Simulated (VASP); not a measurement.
# ZnSe (zincblende type) (F-43m) in VASP: single point with LDA

Aim: the single point of ZnSe (zincblende type) with LDA.

Program: VASP 6.6.1. These are calculated values, not measurements. Logs are shortened: lines on timing, memory, paths and dates and some standing lists are left out, and cuts for length are marked.

## (1) The cell of the first run

The structure is cubic, space group F-43m (No. 216). Conventional cell: a = 5.568 Å, b = 5.568 Å, c = 5.568 Å, α = 90.00°, β = 90.00°, γ = 90.00°. Zn (site symmetry -43m) has 4 Se at 2.41 Å within 3.2 Å. Se (site symmetry -43m) has 4 Zn at 2.41 Å within 3.2 Å.

## (2) Single point, LDA

File POSCAR:

```
ZnSe
1.0
    0.0000000000      2.7839022724      2.7839022724
    2.7839022724      0.0000000000      2.7839022724
    2.7839022724      2.7839022724      0.0000000000
Zn Se
1 1
Direct
    0.0000000000      0.0000000000      0.0000000000
    0.2500000000      0.2500000000      0.2500000000
```

File INCAR.step1:

```
SYSTEM = ZnSe
ALGO = Normal
EDIFF = 1E-6
ENCUT = 400
GGA = CA
GGA_COMPAT = .False.
ISIF = 2
ISMEAR = -1
LASPH = .True.
LCHARG = .True.
LORBIT = 11
LREAL = .False.
LWAVE = .False.
NBANDS = 16
NEDOS = 2001
NELM = 120
PREC = Accurate
SIGMA = 0.08
```

File KPOINTS.step1:

```
k-points
0
Gamma
  11 11 11
  0 0 0
```

File INCAR.step2:

```
SYSTEM = ZnSe
ALGO = Normal
EDIFF = 1E-6
ENCUT = 400
GGA = CA
GGA_COMPAT = .False.
ICHARG = 11
ISIF = 2
ISMEAR = -5
LASPH = .True.
LCHARG = .False.
LORBIT = 10
LREAL = .False.
LWAVE = .False.
NEDOS = 2001
NELM = 120
PREC = Accurate
SIGMA = 0.08
```

File KPOINTS.step2:

```
k-points
0
Gamma
  17 17 17
  0 0 0
```

Potentials or basis: VASP PAW LDA potentials, release 64 (Zn, Se).

Run with:

```
cat potpaw_LDA.64/Zn/POTCAR potpaw_LDA.64/Se/POTCAR > POTCAR
cp INCAR.step1 INCAR
cp KPOINTS.step1 KPOINTS
mpirun -np 1 vasp_std > vasp.out
cp INCAR.step2 INCAR
cp KPOINTS.step2 KPOINTS
mpirun -np 1 vasp_std > vasp.out
```

OUTCAR:

```text
SYSTEM = ZnSe
   EDIFF = 1E-6
   ENCUT = 400
   GGA = CA
   ICHARG = 11
   ISIF = 2
   ISMEAR = -5
   LASPH = .True.
   LORBIT = 10
   LREAL = .False.
   NELM = 120
   PREC = Accurate

 ion  position               nearest neighbor table
   1  0.000  0.000  0.000-   2 2.41   2 2.41   2 2.41   2 2.41
   2  0.250  0.250  0.250-   1 2.41   1 2.41   1 2.41   1 2.41

  LATTYP: Found a face centered cubic cell.
 ALAT       =     5.5678045448

  Lattice vectors:

 A1 = (   0.0000000000,   2.7839022724,   2.7839022724)
 A2 = (   2.7839022724,   0.0000000000,   2.7839022724)
 A3 = (   2.7839022724,   2.7839022724,   0.0000000000)

Analysis of symmetry for initial positions (statically):
=====================================================================
 Subroutine PRICEL returns:
 Original cell was already a primitive cell.

 Routine SETGRP: Setting up the symmetry group for a
 face centered cubic supercell.

 Subroutine GETGRP returns: Found 24 space group operations
 (whereof 24 operations were pure point group operations)
 out of a pool of 48 trial point group operations.

The static configuration has the point symmetry T_d .

Analysis of symmetry for dynamics (positions and initial velocities):
=====================================================================
 Subroutine PRICEL returns:
 Original cell was already a primitive cell.

 Routine SETGRP: Setting up the symmetry group for a
 face centered cubic supercell.

 Subroutine GETGRP returns: Found 24 space group operations
 (whereof 24 operations were pure point group operations)
 out of a pool of 48 trial point group operations.

The dynamic configuration has the point symmetry T_d .

 Subroutine INISYM returns: Found 24 space group operations
 (whereof 24 operations are pure point group operations),
 and found     1 'primitive' translations

----------------------------------------------------------------------------------------

                                     Primitive cell

  volume of cell :      43.1511

  direct lattice vectors                    reciprocal lattice vectors
     0.000000000  2.783902272  2.783902272    -0.179604006  0.179604006  0.179604006
     2.783902272  0.000000000  2.783902272     0.179604006 -0.179604006  0.179604006
     2.783902272  2.783902272  0.000000000     0.179604006  0.179604006 -0.179604006

  length of vectors
     3.937032350  3.937032350  3.937032350     0.311083263  0.311083263  0.311083263

  position of ions in fractional coordinates (direct lattice)
     0.000000000  0.000000000  0.000000000
     0.250000000  0.250000000  0.250000000

  ion indices of the primitive-cell ions
   primitive index   ion index
                 1           1
                 2           2

----------------------------------------------------------------------------------------

 KPOINTS: k-points

Automatic generation of k-mesh.
 Grid dimensions read from file:
 generate k-points for:   17   17   17

 Generating k-lattice:

  Cartesian coordinates                     Fractional coordinates (reciprocal lattice)
    -0.010564942  0.010564942  0.010564942     0.058823529  0.000000000  0.000000000
     0.010564942 -0.010564942  0.010564942     0.000000000  0.058823529  0.000000000
     0.010564942  0.010564942 -0.010564942     0.000000000  0.000000000  0.058823529

  Length of vectors
     0.018299015  0.018299015  0.018299015

  Shift w.r.t. Gamma in fractional coordinates (k-lattice)
     0.000000000  0.000000000  0.000000000

 TETIRR: Found    693 inequivalent tetrahedra from    29478

 Subroutine IBZKPT returns following result:
 ===========================================

 Found    165 irreducible k-points:

 Following reciprocal coordinates:
            Coordinates               Weight
  0.000000  0.000000  0.000000      1.000000
  0.058824  0.000000  0.000000      8.000000
  0.117647  0.000000  0.000000      8.000000
  0.176471  0.000000  0.000000      8.000000
  0.235294  0.000000  0.000000      8.000000
  0.294118  0.000000  0.000000      8.000000
[... 16 lines left out ...]
 -0.176471  0.058824  0.000000     24.000000
 -0.117647  0.058824  0.000000     24.000000
 [... further k-points ...]
   k-points           NKPTS =    165   k-points in BZ     NKDIM =    165   number of bands    NBANDS=     13
   number of dos      NEDOS =   2001   number of ions     NIONS =      2
   total plane-waves  NPLWV =  21952
   dimension x,y,z NGX =    28 NGY =   28 NGZ =   28
   dimension x,y,z NGXF=    56 NGYF=   56 NGZF=   56
   ions per type =               1   1
   NGX,Y,Z   is equivalent  to a cutoff of  11.82, 11.82, 11.82 a.u.
   NGXF,Y,Z  is equivalent  to a cutoff of  23.65, 23.65, 23.65 a.u.
 SYSTEM =  ZnSe
   PREC   = accura    normal or accurate (medium, high low for compatibility)
   ISTART =      0    job   : 0-new  1-cont  2-samecut
   ICHARG =     11    charge: 1-file 2-atom 10-const
   ISPIN  =      1    spin polarized calculation?
   LNONCOLLINEAR =      F non collinear calculations
   LSORBIT =      F    spin-orbit coupling
   LASPH  =      T    aspherical Exc in radial PAW
   ENCUT  =  400.0 eV  29.40 Ry    5.42 a.u.   6.42  6.42  6.42*2*pi/ulx,y,z
   NELM   =    120;   NELMIN=  2; NELMDL=  0     # of ELM steps
   EDIFF  = 0.1E-05   stopping-criterion for ELM
   LREAL  =      F    real-space projection
   EDIFFG = 0.1E-04   stopping-criterion for IOM
   NSW    =      0    number of steps for IOM
   IBRION =     -1    ionic relax: 0-MD 1-quasi-New 2-CG
   NFREE  =      0    steps in history (QN), initial steepest desc. (CG)
   ISIF   =      2    stress and relaxation
   ISYM   =      2    0-nonsym 1-usesym 2-fastsym
   POTIM  = 0.5000    time-step for ionic-motion
   TEBEG  =    0.0;   TEEND  =   0.0 temperature during run
   PSTRESS=    0.0 pullay stress
   NELECT =      18.0000    total number of electrons
   NUPDOWN=      -1.0000    fix difference up-down
   EMIN   =  10.00;   EMAX   =-10.00  energy-range for DOS
   EFERMI =   0.00;   METHOD = LEGACY
   ISMEAR =    -5;   SIGMA  =   0.08  broadening in eV -4-tet -1-fermi 0-gaus
   EFERMI_NEDOS =   21; number of points for ismear=-14 and -15
   IALGO  =     38    algorithm
   IMIX   =      4    mixing-type and parameters
     AMIX     =   0.40;   BMIX     =  1.00
     AMIX_MAG =   1.60;   BMIX_MAG =  1.00
  volume/ion in A,a.u.               =      21.58       145.60
  Fermi-wavevector in a.u.,A,eV,Ry     =   1.223212  2.311535 20.357680  1.496247
  Thomas-Fermi vector in A             =   2.358331
   LORBIT       =     10    0 simple, 1 ext, 2 COOP (PROOUT), +10 PAW based schemes
   GGA     = CA    functional components
   LHFCALC =     F    Hartree Fock is set to
   AEXX    =    0.0000 exact exchange contribution
   IVDW    =     0    specifies the selected vdW correction
   LEPSILON=     F    determine dielectric tensor
   LRPA    =     F    only Hartree local field effects (RPA)
 non-spin polarized calculation
 Fermi weights with tetrahedron method with Bloechl corrections
  energy-cutoff  :      400.00
  volume of cell :       43.15
 maximum number of plane-waves:       801
 NGX is ok and might be reduce to    28

 number of electron      17.9999996 magnetization

 Free energy of the ion-electron system (eV)
  ---------------------------------------------------
  ext. energy  EPLUGINS =         0.00000000
  ---------------------------------------------------
  free energy    TOTEN  =        -7.37341611 eV

  energy without entropy =       -7.37341611  energy(sigma->0) =       -7.37341611

 E-fermi :   1.9933     XC(G=0):  -9.9376

 val. band max:        1.9893799308   @ k =   0.0000   0.0000   0.0000
 cond. band min:       3.2788569760   @ k =   0.0000   0.0000   0.0000
 fundamental gap:      1.2894770453
 Fermi energy:         1.9932543003

 k-point     1 :       0.0000    0.0000    0.0000
  band No.  band energies     occupation
      1     -11.6562      2.00000
      2      -4.8917      2.00000
      3      -4.8917      2.00000
      4      -4.8917      2.00000
      5      -4.4802      2.00000
      6      -4.4802      2.00000
      7       1.9894      2.00000
      8       1.9894      2.00000
      9       1.9894      2.00000
     10       3.2789      0.00000
     11       7.6735      0.00000
     12       7.6735      0.00000
     13       7.6735      0.00000

 k-point     2 :       0.0588    0.0000    0.0000
  band No.  band energies     occupation
      1     -11.6308      2.00000
      2      -4.8918      2.00000
      3      -4.8878      2.00000
      4      -4.8878      2.00000
      5      -4.4810      2.00000
      6      -4.4810      2.00000
      7       1.5212      2.00000
      8       1.9487      2.00000
      9       1.9487      2.00000
     10       3.6696      0.00000
     11       7.6325      0.00000
     12       7.7413      0.00000
     13       7.7413      0.00000

 k-point     3 :       0.1176    0.0000    0.0000
  band No.  band energies     occupation
      1     -11.5567      2.00000
      2      -4.8890      2.00000
      3      -4.8762      2.00000
      4      -4.8762      2.00000
      5      -4.4821      2.00000
      6      -4.4821      2.00000
      7       0.6901      2.00000
      8       1.8371      2.00000
      9       1.8371      2.00000
     10       4.2358      0.00000
     11       7.6240      0.00000
     12       7.9203      0.00000
     13       7.9203      0.00000

 k-point     4 :       0.1765    0.0000    0.0000
  band No.  band energies     occupation
      1     -11.4400      2.00000
      2      -4.8780      2.00000
      3      -4.8594      2.00000
      4      -4.8594      2.00000
      5      -4.4829      2.00000
      6      -4.4829      2.00000
      7      -0.1928      2.00000
      8       1.6793      2.00000
      9       1.6793      2.00000
     10       4.5992      0.00000
     11       7.8540      0.00000
     12       8.1422      0.00000
     13       8.1422      0.00000

 k-point     5 :       0.2353    0.0000    0.0000
  band No.  band energies     occupation
      1     -11.2919      2.00000
      2      -4.8494      2.00000
      3      -4.8405      2.00000
      4      -4.8405      2.00000
      5      -4.4817      2.00000
      6      -4.4817      2.00000
      7      -1.0555      2.00000
      8       1.5039      2.00000
      9       1.5039      2.00000
     10       4.7074      0.00000
     11       8.3167      0.00000
     12       8.3167      0.00000
     13       8.3899      0.00000
[... 257 lines left out ...]
 k-point    22 :      -0.2353    0.0588    0.0000
  band No.  band energies     occupation
      1     -11.2197      2.00000
      2      -4.8406      2.00000
      3      -4.8338      2.00000
      4      -4.8192      2.00000
      5      -4.4891      2.00000
      6      -4.4721      2.00000
      7      -1.3380      2.00000
      8       1.1082      2.00000
      9       1.5411      2.00000
     10       4.9243      0.00000
     11       8.1799      0.00000
     12       8.2881      0.00000
     13       8.7611      0.00000

 k-point    23 :      -0.1765    0.0588    0.0000
  band No.  band energies     occupation
      1     -11.3734      2.00000
      2      -4.8737      2.00000
      3      -4.8530      2.00000
      4      -4.8426      2.00000
      5      -4.4899      2.00000
      6      -4.4759      2.00000
      7      -0.5182      2.00000
      8       1.3019      2.00000
      9       1.7160      2.00000
     10       4.8613      0.00000
     11       7.7380      0.00000
     12       8.1269      0.00000
     13       8.5515      0.00000

 k-point    24 :      -0.1176    0.0588    0.0000
  band No.  band energies     occupation
      1     -11.5008      2.00000
      2      -4.8888      2.00000
      3      -4.8704      2.00000
      4      -4.8619      2.00000
      5      -4.4878      2.00000
      6      -4.4779      2.00000
      7       0.3112      2.00000
      8       1.5191      2.00000
      9       1.8598      2.00000
     10       4.5689      0.00000
     11       7.4911      0.00000
     12       7.9256      0.00000
     13       8.3058      0.00000

 [... further k-points ...]
[... 5 lines left out ...]
  --------------------------------------------------------------------------------------
  -------------------------------------------------------------------------------------
  Total        0.0282085      0.0282085      0.0282085      0.0000000     -0.0000000      0.0000000
  in kB        1.0473656      1.0473656      1.0473656      0.0000000     -0.0000000      0.0000000
  external PRESSURE =       1.0473656 kB  Pullay stress =       0.0000000 kB

 VOLUME and BASIS-vectors are now :
 -----------------------------------------------------------------------------
  energy-cutoff  :      400.00
  volume of cell :       43.15
      direct lattice vectors                 reciprocal lattice vectors
     0.000000000  2.783902272  2.783902272    -0.179604006  0.179604006  0.179604006
     2.783902272  0.000000000  2.783902272     0.179604006 -0.179604006  0.179604006
     2.783902272  2.783902272  0.000000000     0.179604006  0.179604006 -0.179604006

 POSITION                                       TOTAL-FORCE (eV/Angst)
 -----------------------------------------------------------------------------------
      0.00000      0.00000      0.00000        -0.000000     -0.000000     -0.000000
      1.39195      1.39195      1.39195         0.000000      0.000000      0.000000
 -----------------------------------------------------------------------------------
    total drift:                                0.000001      0.000001      0.000001

  FREE ENERGIE OF THE ION-ELECTRON SYSTEM (eV)
  ---------------------------------------------------
  free  energy   TOTEN  =        -7.3734161079 eV

  energy  without entropy=       -7.3734161079  energy(sigma->0) =       -7.37341611

 total charge

# of ion       s       p       d       tot
------------------------------------------
    1        0.559   0.498   9.788  10.845
    2        1.440   2.442   0.035   3.918
--------------------------------------------------
tot          1.999   2.940   9.823  14.762
```

Run time: 2.8 min. Hardware: 1 thread of Intel Xeon 8259CL, shared host; peak memory 0.19 GiB.

Results:

```yaml
Valence_electrons_inside_the_program's_atomic_spheres: Zn 10.85; Se 3.92
```

Levels at points of the mesh, in eV from the valence-band top:
```csv
k point,band 5,band 6,band 7,band 8,band 9,band 10,band 11,band 12,band 13
"(0.00, 0.00, 0.00)",-6.47,-6.47,0.00,0.00,0.00,1.29,5.68,5.68,5.68
```
